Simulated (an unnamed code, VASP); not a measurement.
# Cu in VASP and in the unnamed code

File INCAR:

```
ALGO = Fast ; EDIFF = 1E-7
EDIFFG = -0.01 ; ENCUT = 600
GGA = PE ; IBRION = 2
ISIF = 3 ; ISMEAR = 0
LASPH = True ; LCHARG = False
LREAL = False ; LWAVE = False
NELM = 100 ; NSW = 80
PREC = Accurate ; SIGMA = 0.1
```

The input KPOINTS:

```
k-points
0
Gamma
  20 20 20
```

Contents of POSCAR:

```
Cu
1.0
   -1.4439589036      1.4439589036      1.4439589036
    1.4439589036     -1.4439589036      1.4439589036
    1.4439589036      1.4439589036     -1.4439589036
Cu
1
Direct
    0.0000000000      0.0000000000      0.0000000000
```

Input for the unnamed code:

```yaml
crystal:
  lattice:
    - [-1.4439589036, 1.4439589036, 1.4439589036]
    - [1.4439589036, -1.4439589036, 1.4439589036]
    - [1.4439589036, 1.4439589036, -1.4439589036]
  atoms:
    - { symbol: Cu, position: [0.0, 0.0, 0.0] }
basis:
  ecutwfc: 420
kpoints:
  mp_grid: { grid: [20, 20, 20] }
hamiltonian:
  xc: pbe
scf:
  occupations: { method: gaussian, width: 0.1 }
output:
  forces: true
  stress: true
  eigenvalues: true
relax:
  adjacent_minimum: "off"
  f_tol: 0.01
  max_steps: 60
  cell: { stress_tol: 0.1 }
```

Alike in both runs: task relaxation of cell and atoms; functional PBE; k mesh 20 × 20 × 20; occupations gaussian, width 0.1 eV; no spin polarisation.

```csv
,VASP,unnamed code
version,VASP 6.6.1,unnamed code
potentials or method,"VASP PAW PBE potentials, release 64 (Cu)","scalar-relativistic, plane waves, PAW"
plane-wave cutoff (eV),600,420
valence electrons in the cell,11,19
```

```csv
,VASP,unnamed code,unnamed code less VASP
"gap on the k mesh at the Fermi level, each at its own relaxed structure (eV)",none,none,-
relaxed volume (Å³/atom),12.06,12.00,-0.053
relaxed length of the cell vector where the two differ most in proportion (Å),2.502,2.498,-0.0037
```

A gap of «none» marks a metal or a gap that the smearing closes. VASP's potentials hold 11 valence electrons a cell and the unnamed code's 19, so a difference there can come from the potentials and not from the codes.

Run times:

|  | VASP | unnamed code |
| --- | --- | --- |
| wall time | not given | 6 s |
| run on | 1 core | 1 thread |
| processor | Intel Xeon 8259CL | Intel Xeon 6975P-C (Granite Rapids) |
| launch command | `mpirun -np 1 vasp_std > vasp.out` | `dft run input.yaml --threads 1 --pin off --max-ram 2560MiB --backend cpu --events-out ev --progress --plain --runs-dir out` |

Each time is that of a single run on a shared host, so it is rough. The unnamed code's time covers its whole relaxation, of 4 steps. The unnamed code was a development build.
